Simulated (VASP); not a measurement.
# Li2O (Fm-3m) in VASP: notebook

Li2O is run at these levels: PBE; tasks: single point, molecular dynamics.

Program: VASP 6.6.1. These are calculated values, not measurements. Logs are shortened: lines on timing, memory, paths and dates and some standing lists are left out, and cuts for length are marked.

### Step 1. The cell of the first run

The structure is cubic, space group Fm-3m (No. 225). Conventional cell: a = 4.654 Å, b = 4.654 Å, c = 4.654 Å, α = 90.00°, β = 90.00°, γ = 90.00°. Li (site symmetry -43m) has 4 O at 2.02 Å and 6 Li at 2.33 Å within 2.7 Å. O (site symmetry m-3m) has 8 Li at 2.02 Å within 2.7 Å.

### Step 2. Single point, PBE

File INCAR:

```
PREC = Accurate
ENCUT = 750
EDIFF = 1E-6
ISMEAR = -4
SIGMA = 0.1
LREAL = F
LASPH = T
NELM = 120
ALGO = Normal
ISIF = 2
LWAVE = F
LCHARG = F
GGA = PE
NBANDS = 13
GGA_COMPAT = F
```

File KPOINTS:

```
Automatic mesh
0
Gamma
  4 4 4
```

File POSCAR:

```
Li2O
1.0
    0.0000000000      2.3268543819      2.3268543819
    2.3268543819      0.0000000000      2.3268543819
    2.3268543819      2.3268543819      0.0000000000
Li O
2 1
Direct
    0.7500000000      0.7500000000      0.7500000000
    0.2500000000      0.2500000000      0.2500000000
    0.0000000000      0.0000000000      0.0000000000
```

Potentials or basis: VASP PAW PBE potentials, release 64 (Li_sv, O).

On the command line:

```sh
$ cat potpaw_PBE.64/Li_sv/POTCAR potpaw_PBE.64/O/POTCAR > POTCAR
$ mpirun -np 1 vasp_std > vasp.out
```

OUTCAR:

```text
PREC = Accurate
   ENCUT = 750
   EDIFF = 1E-6
   ISMEAR = -4
   LREAL = F
   LASPH = T
   NELM = 120
   ISIF = 2
   GGA = PE

 ion  position               nearest neighbor table
   1  0.750  0.750  0.750-   3 2.02   3 2.02   3 2.02   3 2.02   2 2.33   2 2.33   2 2.33   2 2.33
                             2 2.33   2 2.33
   2  0.250  0.250  0.250-   3 2.02   3 2.02   3 2.02   3 2.02   1 2.33   1 2.33   1 2.33   1 2.33
                             1 2.33   1 2.33
   3  0.000  0.000  0.000-   1 2.02   1 2.02   1 2.02   1 2.02   2 2.02   2 2.02   2 2.02   2 2.02

  LATTYP: Found a face centered cubic cell.
 ALAT       =     4.6537087638

  Lattice vectors:

 A1 = (   0.0000000000,   2.3268543819,   2.3268543819)
 A2 = (   2.3268543819,   0.0000000000,   2.3268543819)
 A3 = (   2.3268543819,   2.3268543819,   0.0000000000)

Analysis of symmetry for initial positions (statically):
=====================================================================
 Subroutine PRICEL returns:
 Original cell was already a primitive cell.

 Routine SETGRP: Setting up the symmetry group for a
 face centered cubic supercell.

 Subroutine GETGRP returns: Found 48 space group operations
 (whereof 48 operations were pure point group operations)
 out of a pool of 48 trial point group operations.

The static configuration has the point symmetry O_h .

Analysis of symmetry for dynamics (positions and initial velocities):
=====================================================================
 Subroutine PRICEL returns:
 Original cell was already a primitive cell.

 Routine SETGRP: Setting up the symmetry group for a
 face centered cubic supercell.

 Subroutine GETGRP returns: Found 48 space group operations
 (whereof 48 operations were pure point group operations)
 out of a pool of 48 trial point group operations.

The dynamic configuration has the point symmetry O_h .

 Subroutine INISYM returns: Found 48 space group operations
 (whereof 48 operations are pure point group operations),
 and found     1 'primitive' translations

----------------------------------------------------------------------------------------

                                     Primitive cell

  volume of cell :      25.1963

  direct lattice vectors                    reciprocal lattice vectors
     0.000000000  2.326854382  2.326854382    -0.214882377  0.214882377  0.214882377
     2.326854382  0.000000000  2.326854382     0.214882377 -0.214882377  0.214882377
     2.326854382  2.326854382  0.000000000     0.214882377  0.214882377 -0.214882377

  length of vectors
     3.290669025  3.290669025  3.290669025     0.372187194  0.372187194  0.372187194

  position of ions in fractional coordinates (direct lattice)
     0.750000000  0.750000000  0.750000000
     0.250000000  0.250000000  0.250000000
     0.000000000  0.000000000  0.000000000

  ion indices of the primitive-cell ions
   primitive index   ion index
                 1           1
                 2           2
                 3           3

----------------------------------------------------------------------------------------

 KPOINTS: Automatic mesh

Automatic generation of k-mesh.
 Grid dimensions read from file:
 generate k-points for:    4    4    4

 Generating k-lattice:

  Cartesian coordinates                     Fractional coordinates (reciprocal lattice)
    -0.053720594  0.053720594  0.053720594     0.250000000  0.000000000  0.000000000
     0.053720594 -0.053720594  0.053720594     0.000000000  0.250000000  0.000000000
     0.053720594  0.053720594 -0.053720594     0.000000000  0.000000000  0.250000000

  Length of vectors
     0.093046799  0.093046799  0.093046799

  Shift w.r.t. Gamma in fractional coordinates (k-lattice)
     0.000000000  0.000000000  0.000000000

 TETIRR: Found      9 inequivalent tetrahedra from      384

 Subroutine IBZKPT returns following result:
 ===========================================

 Found      8 irreducible k-points:

 Following reciprocal coordinates:
            Coordinates               Weight
  0.000000  0.000000  0.000000      1.000000
  0.250000  0.000000  0.000000      8.000000
  0.500000  0.000000  0.000000      4.000000
  0.250000  0.250000  0.000000      6.000000
  0.500000  0.250000  0.000000     24.000000
 -0.250000  0.250000  0.000000     12.000000
  0.500000  0.500000  0.000000      3.000000
 -0.250000  0.500000  0.250000      6.000000
   k-points           NKPTS =      8   k-points in BZ     NKDIM =      8   number of bands    NBANDS=     13
   number of dos      NEDOS =    301   number of ions     NIONS =      3
   total plane-waves  NPLWV =  27000
   dimension x,y,z NGX =    30 NGY =   30 NGZ =   30
   dimension x,y,z NGXF=    60 NGYF=   60 NGZF=   60
   ions per type =               2   1
   NGX,Y,Z   is equivalent  to a cutoff of  15.16, 15.16, 15.16 a.u.
   NGXF,Y,Z  is equivalent  to a cutoff of  30.31, 30.31, 30.31 a.u.
 SYSTEM =  unknown system
   PREC   = accura    normal or accurate (medium, high low for compatibility)
   ISTART =      0    job   : 0-new  1-cont  2-samecut
   ICHARG =      2    charge: 1-file 2-atom 10-const
   ISPIN  =      1    spin polarized calculation?
   LNONCOLLINEAR =      F non collinear calculations
   LSORBIT =      F    spin-orbit coupling
   LASPH  =      T    aspherical Exc in radial PAW
   ENCUT  =  750.0 eV  55.12 Ry    7.42 a.u.   7.35  7.35  7.35*2*pi/ulx,y,z
   NELM   =    120;   NELMIN=  2; NELMDL= -5     # of ELM steps
   EDIFF  = 0.1E-05   stopping-criterion for ELM
   LREAL  =      F    real-space projection
   EDIFFG = 0.1E-04   stopping-criterion for IOM
   NSW    =      0    number of steps for IOM
   IBRION =     -1    ionic relax: 0-MD 1-quasi-New 2-CG
   NFREE  =      0    steps in history (QN), initial steepest desc. (CG)
   ISIF   =      2    stress and relaxation
   ISYM   =      2    0-nonsym 1-usesym 2-fastsym
   POTIM  = 0.5000    time-step for ionic-motion
   TEBEG  =    0.0;   TEEND  =   0.0 temperature during run
   PSTRESS=    0.0 pullay stress
   NELECT =      12.0000    total number of electrons
   NUPDOWN=      -1.0000    fix difference up-down
   EMIN   =  10.00;   EMAX   =-10.00  energy-range for DOS
   EFERMI =   0.00;   METHOD = LEGACY
   ISMEAR =    -4;   SIGMA  =   0.10  broadening in eV -4-tet -1-fermi 0-gaus
   EFERMI_NEDOS =   21; number of points for ismear=-14 and -15
   IALGO  =     38    algorithm
   IMIX   =      4    mixing-type and parameters
     AMIX     =   0.40;   BMIX     =  1.00
     AMIX_MAG =   1.60;   BMIX_MAG =  1.00
  volume/ion in A,a.u.               =       8.40        56.68
  Fermi-wavevector in a.u.,A,eV,Ry     =   1.278467  2.415951 22.238406  1.634477
  Thomas-Fermi vector in A             =   2.411008
   LORBIT       =      0    0 simple, 1 ext, 2 COOP (PROOUT), +10 PAW based schemes
   GGA     = PE    functional components
   LHFCALC =     F    Hartree Fock is set to
   AEXX    =    0.0000 exact exchange contribution
   IVDW    =     0    specifies the selected vdW correction
   LEPSILON=     F    determine dielectric tensor
   LRPA    =     F    only Hartree local field effects (RPA)
 non-spin polarized calculation
 Fermi weights with tetrahedron method witout Bloechl corrections
  energy-cutoff  :      750.00
  volume of cell :       25.20
 maximum number of plane-waves:      1211
 NGX is ok and might be reduce to    30
   NGX = 15   NGY = 15   NGZ = 15

 number of electron      11.9999997 magnetization

 Free energy of the ion-electron system (eV)
  ---------------------------------------------------
  ext. energy  EPLUGINS =         0.00000000
  ---------------------------------------------------
  free energy    TOTEN  =       -14.35166677 eV

  energy without entropy =      -14.35166677  energy(sigma->0) =      -14.35166677

 E-fermi :   1.2783     XC(G=0):  -9.6586

 val. band max:        1.2228372490   @ k =   0.0000   0.0000   0.0000
 cond. band min:       6.1560559292   @ k =   0.5000   0.5000   0.0000
 fundamental gap:      4.9332186802
 Fermi energy:         1.2783387988

 k-point     1 :       0.0000    0.0000    0.0000
  band No.  band energies     occupation
      1     -41.8092      2.00000
      2     -41.5023      2.00000
      3     -14.1893      2.00000
      4       1.2228      2.00000
      5       1.2228      2.00000
      6       1.2228      2.00000
      7       6.3274      0.00000
      8      13.0292      0.00000
      9      13.0292      0.00000
     10      13.0292      0.00000
     11      19.9882      0.00000
     12      19.9882      0.00000
     13      19.9882      0.00000

 k-point     2 :       0.2500    0.0000    0.0000
  band No.  band energies     occupation
      1     -41.7581      2.00000
      2     -41.5415      2.00000
      3     -14.0832      2.00000
      4      -0.3038      2.00000
      5       0.9940      2.00000
      6       0.9940      2.00000
      7       7.7479      0.00000
      8      12.7751      0.00000
      9      13.4935      0.00000
     10      13.4935      0.00000
     11      17.8175      0.00000
     12      17.8175      0.00000
     13      21.6962      0.00000

 k-point     3 :       0.5000    0.0000    0.0000
  band No.  band energies     occupation
      1     -41.6444      2.00000
      2     -41.6434      2.00000
      3     -13.9658      2.00000
      4      -1.4958      2.00000
      5       0.7894      2.00000
      6       0.7894      2.00000
      7      10.2892      0.00000
      8      10.8140      0.00000
      9      13.1594      0.00000
     10      13.1594      0.00000
     11      18.8003      0.00000
     12      18.8003      0.00000
     13      23.6430      0.00000
[... 49 lines left out ...]
 k-point     7 :       0.5000    0.5000    0.0000
  band No.  band energies     occupation
      1     -41.6894      2.00000
      2     -41.5893      2.00000
      3     -13.9180      2.00000
      4      -0.3609      2.00000
      5      -0.1227      2.00000
      6      -0.1227      2.00000
      7       6.1561      0.00000
      8      14.5509      0.00000
      9      14.5509      0.00000
     10      15.6485      0.00000
     11      16.7069      0.00000
     12      20.8220      0.00000
     13      24.3521      0.00000

 k-point     8 :      -0.2500    0.5000    0.2500
  band No.  band energies     occupation
      1     -41.6395      2.00000
      2     -41.6395      2.00000
      3     -13.9064      2.00000
      4      -0.5475      2.00000
      5      -0.2397      2.00000
      6      -0.2397      2.00000
      7       8.3111      0.00000
      8      11.4787      0.00000
      9      15.0681      0.00000
     10      15.0681      0.00000
     11      19.1287      0.00000
     12      19.1287      0.00000
     13      23.9854      0.00000

------------------------ aborting loop because EDIFF is reached ----------------------------------------

  FORCE on cell =-STRESS in cart. coord.  units (eV):
  Direction    XX          YY          ZZ          XY          YZ          ZX
  --------------------------------------------------------------------------------------
  -------------------------------------------------------------------------------------
  Total       -0.2693290     -0.2693290     -0.2693290     -0.0000000     -0.0000000      0.0000000
  in kB      -17.1260078    -17.1260078    -17.1260078     -0.0000000     -0.0000000      0.0000000
  external PRESSURE =     -17.1260078 kB  Pullay stress =       0.0000000 kB

 VOLUME and BASIS-vectors are now :
 -----------------------------------------------------------------------------
  energy-cutoff  :      750.00
  volume of cell :       25.20
      direct lattice vectors                 reciprocal lattice vectors
     0.000000000  2.326854382  2.326854382    -0.214882377  0.214882377  0.214882377
     2.326854382  0.000000000  2.326854382     0.214882377 -0.214882377  0.214882377
     2.326854382  2.326854382  0.000000000     0.214882377  0.214882377 -0.214882377

 POSITION                                       TOTAL-FORCE (eV/Angst)
 -----------------------------------------------------------------------------------
      3.49028      3.49028      3.49028        -0.000000      0.000000     -0.000000
      1.16343      1.16343      1.16343         0.000000     -0.000000      0.000000
      0.00000      0.00000      0.00000         0.000000      0.000000      0.000000
 -----------------------------------------------------------------------------------
    total drift:                                0.000000     -0.000000      0.000000

  FREE ENERGIE OF THE ION-ELECTRON SYSTEM (eV)
  ---------------------------------------------------
  free  energy   TOTEN  =       -14.3516667696 eV

  energy  without entropy=      -14.3516667696  energy(sigma->0) =      -14.35166677
```

It took 8.6 s on 1 thread of Intel Xeon Platinum 8259CL at 2.50GHz (Skylake/Cascade Lake), shared host; peak memory 0.15 GiB.

What came out:

```
Free energy            : -14.3517 eV
Pressure               : -1.7 GPa
Band gap on the k mesh : 4.93 eV, indirect (least direct gap 5.10 eV)
```

Levels at points of the mesh, in eV from the valence-band top:
```
           k point  band 4  band 5  band 6  band 7  band 8  band 9
(0.00, 0.00, 0.00)    0.00    0.00    0.00    5.10   11.81   11.81
(0.50, 0.00, 0.00)   -2.72   -0.43   -0.43    9.07    9.59   11.94
(0.50, 0.50, 0.00)   -1.58   -1.35   -1.35    4.93   13.33   13.33
```

Caveat: the k points lie up to 0.58 Å⁻¹ apart. A k mesh can miss the band edges.

### Step 3. Single point, PBE

This run uses another cell than the first one, of 9.74 Å³/atom, 1.160 times its volume.

File INCAR:

```
SYSTEM = Li2O
  PREC = Accurate
  ENCUT = 750
  EDIFF = 1E-6
  ISMEAR = 0
  SIGMA = 0.1
  LREAL = .False.
  LASPH = .True.
  NELM = 120
  ALGO = Normal
  ISIF = 2
  LWAVE = .False.
  LCHARG = .True.
  GGA = PE
  LELF = .True.
  LVHAR = .True.
  NBANDS = 13
  GGA_COMPAT = .False.
```

File KPOINTS:

```
regular mesh
0
Gamma
  5 5 5
  0 0 0
```

File POSCAR:

```
Li2O
1.0
    0.0000000000      2.4448667924      2.4448667924
    2.4448667924      0.0000000000      2.4448667924
    2.4448667924      2.4448667924      0.0000000000
Li O
2 1
Direct
    0.7500000000      0.7500000000      0.7500000000
    0.2500000000      0.2500000000      0.2500000000
    0.0000000000      0.0000000000      0.0000000000
```

Potentials or basis: VASP PAW PBE potentials, release 64 (Li_sv, O).

On the command line:

```sh
$ cat potpaw_PBE.64/Li_sv/POTCAR potpaw_PBE.64/O/POTCAR > POTCAR
$ mpirun -np 1 vasp_std > vasp.out
```

Wall time 7.9 s (1 thread of Intel Xeon Platinum 8259CL at 2.50GHz (Skylake/Cascade Lake), shared host); peak memory 0.16 GiB.

Results (log left out):

```
Free energy            : -14.2026 eV
Pressure               : -10.0 GPa
Band gap on the k mesh : 4.11 eV, direct
```

Levels at points of the mesh, in eV from the valence-band top:
```
           k point  band 2  band 3  band 4  band 5  band 6  band 7  band 8  band 9  band 10  band 11
(0.00, 0.00, 0.00)  -43.19  -15.18    0.00    0.00    0.00    4.11   10.96   10.96    10.96    17.25
```

Caveat: the k points lie up to 0.45 Å⁻¹ apart. A hybrid or GW would open this gap; PBE tends to underestimate it.

[end of part 1 of 2]
